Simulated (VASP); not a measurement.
# TiO2 (C2/m) in VASP: notebook

The runs below take TiO2 through single point, with PBEsol+U, r2SCAN, PBEsol+D4.

All numbers are computed with VASP 6.6.1; they aren't measurements. Logs are shortened: lines on timing, memory, paths and dates and some standing lists are left out, and cuts for length are marked.

## (1) The cell of the first run

The structure is monoclinic, space group C2/m (No. 12). The conventional cell has a = 12.307 Å, b = 3.767 Å, c = 6.616 Å, α = 90.00°, β = 106.95°, γ = 90.00°. Ti (site symmetry m) has 6 O at 1.86 to 2.16 Å within 2.5 Å. Ti (site symmetry m) has 6 O at 1.78 to 2.34 Å within 2.4 Å. O (site symmetry m) has 3 Ti at 1.94 to 2.03 Å and 2 O at 2.53 Å within 2.6 Å. O (site symmetry m) has 4 Ti at 1.96 to 2.34 Å and 5 O at 2.53 to 2.71 Å within 2.8 Å. O (site symmetry m) has 2 Ti at 1.78 to 1.87 Å within 2.4 Å. O (site symmetry m) has 3 Ti at 1.86 to 2.16 Å and 2 O at 2.54 to 2.67 Å within 2.7 Å.

## (2) Single point, PBEsol+U

The input, INCAR:

```
ALGO = Normal
EDIFF = 1E-6
ENCUT = 600
GGA = PS
GGA_COMPAT = F
ISIF = 2
ISMEAR = -1
KPAR = 4
LASPH = T
LCHARG = F
LDAU = T
LDAUJ = 0 0
LDAUL = 2 -1
LDAUPRINT = 1
LDAUTYPE = 2
LDAUU = 6 0
LMAXMIX = 4
LREAL = F
LWAVE = F
NBANDS = 60
NELM = 200
PREC = Accurate
SIGMA = 0.05
```

The input, KPOINTS:

```
k-points
0
Gamma
  8 8 4
```

The input, POSCAR:

```
TiO2
1.0
    6.1535771931     -1.8834685000      0.0000000000
    6.1535771931      1.8834685000      0.0000000000
   -1.9283261078      0.0000000000      6.3289668713
Ti O
4 8
Direct
    0.9000710000      0.9000710000      0.2896020000
    0.1952860000      0.1952860000      0.2837620000
    0.0999290000      0.0999290000      0.7103980000
    0.8047140000      0.8047140000      0.7162380000
    0.3619310000      0.3619310000      0.2933970000
    0.2634885000      0.2634885000      0.6525000000
    0.8671885000      0.8671885000      0.9952910000
    0.7365115000      0.7365115000      0.3475000000
    0.9416475000      0.9416475000      0.6300210000
    0.1328115000      0.1328115000      0.0047090000
    0.6380690000      0.6380690000      0.7066030000
    0.0583525000      0.0583525000      0.3699790000
```

Potentials or basis: VASP PAW PBE potentials, release 64 (Ti_sv, O).

Launch:

```
$ cat potpaw_PBE.64/Ti_sv/POTCAR potpaw_PBE.64/O/POTCAR > POTCAR
$ mpirun -np 4 vasp_std > vasp.out
```

OUTCAR:

```text
EDIFF = 1E-6
   ENCUT = 600
   GGA = PS
   ISIF = 2
   ISMEAR = -1
   LASPH = T
   LREAL = F
   NELM = 200
   PREC = Accurate

 ion  position               nearest neighbor table
   1  0.900  0.900  0.290-  12 1.86   7 1.87   5 1.94   5 1.94   8 2.16   9 2.16
   2  0.195  0.195  0.284-  10 1.78  12 1.93   8 1.96   8 1.96   5 2.03   6 2.34
   3  0.100  0.100  0.710-   9 1.86  10 1.87  11 1.94  11 1.94   6 2.16  12 2.16
   4  0.805  0.805  0.716-   7 1.78   9 1.93   6 1.96   6 1.96  11 2.03   8 2.34
   5  0.362  0.362  0.293-   1 1.94   1 1.94   2 2.03
   6  0.263  0.263  0.653-   4 1.96   4 1.96   3 2.16   2 2.34
   7  0.867  0.867  0.995-   4 1.78   1 1.87
   8  0.737  0.737  0.347-   2 1.96   2 1.96   1 2.16   4 2.34
   9  0.942  0.942  0.630-   3 1.86   4 1.93   1 2.16
  10  0.133  0.133  0.005-   2 1.78   3 1.87
  11  0.638  0.638  0.707-   3 1.94   3 1.94   4 2.03
  12  0.058  0.058  0.370-   1 1.86   2 1.93   3 2.16

  LATTYP: Found a base centered monoclinic cell.
 ALAT       =    12.3071543862
 B/A-ratio  =     0.3060770087
 C/A-ratio  =     0.5375907333
 COS(beta)  =    -0.2914546970

  Lattice vectors:

 A1 = (   6.1535771931,  -1.8834685000,   0.0000000000)
 A2 = (   6.1535771931,   1.8834685000,   0.0000000000)
 A3 = (  -1.9283261078,   0.0000000000,   6.3289668713)

Analysis of symmetry for initial positions (statically):
=====================================================================
 Subroutine PRICEL returns:
 Original cell was already a primitive cell.

 Routine SETGRP: Setting up the symmetry group for a
 base centered monoclinic supercell.

 Subroutine GETGRP returns: Found  4 space group operations
 (whereof  4 operations were pure point group operations)
 out of a pool of  4 trial point group operations.

The static configuration has the point symmetry C_2h.

Analysis of symmetry for dynamics (positions and initial velocities):
=====================================================================
 Subroutine PRICEL returns:
 Original cell was already a primitive cell.

 Routine SETGRP: Setting up the symmetry group for a
 base centered monoclinic supercell.

 Subroutine GETGRP returns: Found  4 space group operations
 (whereof  4 operations were pure point group operations)
 out of a pool of  4 trial point group operations.

The dynamic configuration has the point symmetry C_2h.

 Subroutine INISYM returns: Found  4 space group operations
 (whereof  4 operations are pure point group operations),
 and found     1 'primitive' translations

----------------------------------------------------------------------------------------

                                     Primitive cell

  volume of cell :     146.7063

  direct lattice vectors                    reciprocal lattice vectors
     6.153577193 -1.883468500  0.000000000     0.081253551 -0.265467673  0.024756544
     6.153577193  1.883468500  0.000000000     0.081253551  0.265467673  0.024756544
    -1.928326108  0.000000000  6.328966871     0.000000000  0.000000000  0.158003671

  length of vectors
     6.435368355  6.435368355  6.616212152     0.278725872  0.278725872  0.158003671

  position of ions in fractional coordinates (direct lattice)
     0.900071000  0.900071000  0.289602000
     0.195286000  0.195286000  0.283762000
     0.099929000  0.099929000  0.710398000
     0.804714000  0.804714000  0.716238000
     0.361931000  0.361931000  0.293397000
     0.263488500  0.263488500  0.652500000
     0.867188500  0.867188500  0.995291000
[... 80 lines left out ...]
   NGX,Y,Z   is equivalent  to a cutoff of  13.95, 13.95, 13.57 a.u.
   NGXF,Y,Z  is equivalent  to a cutoff of  27.90, 27.90, 27.14 a.u.
 SYSTEM =  unknown system
   PREC   = accura    normal or accurate (medium, high low for compatibility)
   ISTART =      0    job   : 0-new  1-cont  2-samecut
   ICHARG =      2    charge: 1-file 2-atom 10-const
   ISPIN  =      1    spin polarized calculation?
   LNONCOLLINEAR =      F non collinear calculations
   LSORBIT =      F    spin-orbit coupling
   LASPH  =      T    aspherical Exc in radial PAW
   ENCUT  =  600.0 eV  44.10 Ry    6.64 a.u.  12.85 12.85 13.21*2*pi/ulx,y,z
   NELM   =    200;   NELMIN=  2; NELMDL= -5     # of ELM steps
   EDIFF  = 0.1E-05   stopping-criterion for ELM
   LREAL  =      F    real-space projection
   EDIFFG = 0.1E-04   stopping-criterion for IOM
   NSW    =      0    number of steps for IOM
   IBRION =     -1    ionic relax: 0-MD 1-quasi-New 2-CG
   NFREE  =      0    steps in history (QN), initial steepest desc. (CG)
   ISIF   =      2    stress and relaxation
   ISYM   =      2    0-nonsym 1-usesym 2-fastsym
   POTIM  = 0.5000    time-step for ionic-motion
   TEBEG  =    0.0;   TEEND  =   0.0 temperature during run
   PSTRESS=    0.0 pullay stress
   NELECT =      96.0000    total number of electrons
   NUPDOWN=      -1.0000    fix difference up-down
   EMIN   =  10.00;   EMAX   =-10.00  energy-range for DOS
   EFERMI =   0.00;   METHOD = LEGACY
   ISMEAR =    -1;   SIGMA  =   0.05  broadening in eV -4-tet -1-fermi 0-gaus
   EFERMI_NEDOS =   21; number of points for ismear=-14 and -15
   IALGO  =     38    algorithm
   IMIX   =      4    mixing-type and parameters
     AMIX     =   0.40;   BMIX     =  1.00
     AMIX_MAG =   1.60;   BMIX_MAG =  1.00
  volume/ion in A,a.u.               =      12.23        82.50
  Fermi-wavevector in a.u.,A,eV,Ry     =   1.421289  2.685846 27.484606  2.020062
  Thomas-Fermi vector in A             =   2.542114
   LORBIT       =      0    0 simple, 1 ext, 2 COOP (PROOUT), +10 PAW based schemes
 LDA+U is selected, type is set to LDAUTYPE =  2
   angular momentum for each species LDAUL =     2   -1
   U (eV)           for each species LDAUU =   6.0  0.0
   J (eV)           for each species LDAUJ =   0.0  0.0
   GGA     = PS    functional components
   LHFCALC =     F    Hartree Fock is set to
   AEXX    =    0.0000 exact exchange contribution
   IVDW    =     0    specifies the selected vdW correction
   LEPSILON=     F    determine dielectric tensor
   LRPA    =     F    only Hartree local field effects (RPA)
 non-spin polarized calculation
  energy-cutoff  :      600.00
  volume of cell :      146.71
 maximum number of plane-waves:      4925
 NGX is ok and might be reduce to    54

atom =   1  type =  1  l = 2

 onsite density matrix

spin component  1
[... 116 lines left out ...]
  o =  0.0800  v = -0.9520  0.3062  0.0000  0.0000  0.0000  0.0000  0.0000  0.0000  0.0000  0.0000      0.0000  0.0000  0.0000  0.0000  0.0000  0.0000  0.0000  0.0000  0.0000  0.0000
  o =  0.0800  v =  0.0000  0.0000  0.0000  0.0000  0.0000 -0.9520  0.3062  0.0000  0.0000  0.0000      0.0000  0.0000  0.0000  0.0000  0.0000  0.0000  0.0000  0.0000  0.0000  0.0000
  o =  0.1130  v =  0.0000 -0.0000 -0.1932  0.9653  0.1755  0.0000  0.0000  0.0000  0.0000  0.0000      0.0000  0.0000  0.0000  0.0000  0.0000  0.0000  0.0000  0.0000  0.0000  0.0000
  o =  0.1130  v =  0.0000  0.0000  0.0000  0.0000  0.0000  0.0000 -0.0000 -0.1932  0.9653  0.1755      0.0000  0.0000  0.0000  0.0000  0.0000  0.0000  0.0000  0.0000  0.0000  0.0000
  o =  0.1270  v =  0.0000  0.0000  0.0000  0.0000  0.0000 -0.3062 -0.9520 -0.0000 -0.0000 -0.0000      0.0000  0.0000  0.0000  0.0000  0.0000  0.0000  0.0000  0.0000  0.0000  0.0000
  o =  0.1270  v = -0.3062 -0.9520 -0.0000 -0.0000 -0.0000  0.0000  0.0000  0.0000  0.0000  0.0000      0.0000  0.0000  0.0000  0.0000  0.0000  0.0000  0.0000  0.0000  0.0000  0.0000
  o =  0.2287  v =  0.0000  0.0000  0.0000  0.0000  0.0000  0.0000 -0.0000  0.2038 -0.1355  0.9696      0.0000  0.0000  0.0000  0.0000  0.0000  0.0000  0.0000  0.0000  0.0000  0.0000
  o =  0.2287  v =  0.0000 -0.0000  0.2038 -0.1355  0.9696  0.0000  0.0000  0.0000  0.0000  0.0000      0.0000  0.0000  0.0000  0.0000  0.0000  0.0000  0.0000  0.0000  0.0000  0.0000
  o =  0.2549  v =  0.0000 -0.0000 -0.9598 -0.2231  0.1706  0.0000  0.0000  0.0000  0.0000  0.0000      0.0000  0.0000  0.0000  0.0000  0.0000  0.0000  0.0000  0.0000  0.0000  0.0000
  o =  0.2549  v =  0.0000  0.0000  0.0000  0.0000  0.0000  0.0000 -0.0000 -0.9598 -0.2231  0.1706      0.0000  0.0000  0.0000  0.0000  0.0000  0.0000  0.0000  0.0000  0.0000  0.0000

 number of electron      95.9999996 magnetization

 Free energy of the ion-electron system (eV)
  ---------------------------------------------------
  ext. energy  EPLUGINS =         0.00000000
  ---------------------------------------------------
  free energy    TOTEN  =       -95.92358127 eV

  energy without entropy =      -95.92358127  energy(sigma->0) =      -95.92358127

 E-fermi :   3.9299     XC(G=0): -10.5613

 val. band max:        2.7907033754   @ k =  -0.2500   0.2500   0.5000
 cond. band min:       6.3123692245   @ k =   0.0000   0.0000   0.2500
 fundamental gap:      3.5216658491
 Fermi energy:         3.9299231686

 k-point     1 :       0.0000    0.0000    0.0000
  band No.  band energies     occupation
      1     -54.7018      2.00000
      2     -54.6908      2.00000
      3     -54.6104      2.00000
      4     -54.6045      2.00000
      5     -31.1262      2.00000
      6     -31.0899      2.00000
[... 1501 lines left out ...]
     59       7.9785      0.00000
     60       8.0265      0.00000

 [... further k-points ...]

------------------------ aborting loop because EDIFF is reached ----------------------------------------

  FORCE on cell =-STRESS in cart. coord.  units (eV):
  Direction    XX          YY          ZZ          XY          YZ          ZX
  --------------------------------------------------------------------------------------
  -------------------------------------------------------------------------------------
  Total        3.6592246      4.8561068      2.6648902      0.0000000      0.0000000      0.7475519
  in kB       39.9623315     53.0334625     29.1032214      0.0000000      0.0000000      8.1640015
  external PRESSURE =      40.6996718 kB  Pullay stress =       0.0000000 kB

 VOLUME and BASIS-vectors are now :
 -----------------------------------------------------------------------------
  energy-cutoff  :      600.00
  volume of cell :      146.71
      direct lattice vectors                 reciprocal lattice vectors
     6.153577193 -1.883468500  0.000000000     0.081253551 -0.265467673  0.024756544
     6.153577193  1.883468500  0.000000000     0.081253551  0.265467673  0.024756544
    -1.928326108  0.000000000  6.328966871     0.000000000  0.000000000  0.158003671

 POSITION                                       TOTAL-FORCE (eV/Angst)
 -----------------------------------------------------------------------------------
     10.51887      0.00000      1.83288        -0.603863      0.000000      0.327388
      1.85623      0.00000      1.79592         0.235057      0.000000      0.784753
     -0.14004      0.00000      4.49609         0.603863      0.000000     -0.327388
      8.52260      0.00000      4.53305        -0.235057      0.000000     -0.784753
      3.88858      0.00000      1.85690        -0.073830      0.000000      0.009879
      1.98456      0.00000      4.12965        -0.095095      0.000000     -0.181794
      8.75338      0.00000      6.29916         0.122374      0.000000      0.445163
      8.39427      0.00000      2.19932         0.095095      0.000000      0.181794
     10.37412      0.00000      3.98738        -0.341881      0.000000     -0.397730
      1.62545      0.00000      0.02980        -0.122374      0.000000     -0.445163
      6.49025      0.00000      4.47207         0.073830      0.000000     -0.009879
      0.00471      0.00000      2.34158         0.341881      0.000000      0.397730
 -----------------------------------------------------------------------------------
    total drift:                               -0.000000     -0.000000      0.000000

  FREE ENERGIE OF THE ION-ELECTRON SYSTEM (eV)
  ---------------------------------------------------
  free  energy   TOTEN  =       -95.9235812660 eV

  energy  without entropy=      -95.9235812659  energy(sigma->0) =      -95.92358127
```

It took 11 min on 4 MPI ranks of AMD EPYC 9755, shared host; peak memory 0.78 GiB.

Results:

```yaml
Free_energy: -95.9236 eV
Pressure: 4.1 GPa
Largest_force: 0.819 eV/Å
Band_gap_on_the_k_mesh: 3.52 eV (least direct gap 3.74 eV)
```

Forces on the atoms (eV/Å):
```
Ti  -0.604  0.000  0.327
Ti   0.235  0.000  0.785
Ti   0.604  0.000 -0.327
Ti  -0.235  0.000 -0.785
O   -0.074  0.000  0.010
O   -0.095  0.000 -0.182
O    0.122  0.000  0.445
O    0.095  0.000  0.182
O   -0.342  0.000 -0.398
O   -0.122  0.000 -0.445
O    0.074  0.000 -0.010
O    0.342  0.000  0.398
```

Levels at points of the mesh, in eV from the valence-band top:
```
           k point  band 45  band 46  band 47  band 48  band 49  band 50  band 51  band 52
(0.00, 0.00, 0.00)    -0.85    -0.79    -0.49    -0.21     3.52     3.82     3.88     3.95
(0.50, 0.00, 0.00)    -0.91    -0.61    -0.21    -0.12     3.80     3.81     4.27     4.29
(0.50, 0.50, 0.00)    -0.97    -0.69    -0.49    -0.15     3.69     3.72     3.98     4.19
(0.00, 0.00, 0.50)    -0.72    -0.71    -0.69    -0.52     3.55     3.83     3.95     3.97
(0.50, 0.00, 0.50)    -0.79    -0.57    -0.10    -0.03     3.90     3.91     4.12     4.33
(0.50, 0.50, 0.50)    -1.03    -0.48    -0.26    -0.25     3.68     3.89     4.04     4.07
```

Eigenvalues of the final occupation matrices:
```csv
site,spin,trace,eigenvalues
site 1 d,1,0.78,0.10 0.10 0.11 0.24 0.24
site 1 d,2,0.78,0.10 0.10 0.11 0.24 0.24
site 2 d,1,0.80,0.08 0.11 0.13 0.23 0.25
site 2 d,2,0.80,0.08 0.11 0.13 0.23 0.25
site 3 d,1,0.78,0.10 0.10 0.11 0.24 0.24
site 3 d,2,0.78,0.10 0.10 0.11 0.24 0.24
site 4 d,1,0.80,0.08 0.11 0.13 0.23 0.25
site 4 d,2,0.80,0.08 0.11 0.13 0.23 0.25
```

Caveat: the cell stands under pressure; the PAW data sets were made with another functional, which shifts forces and pressure a little.

(Part 1 of 2 ends here.)
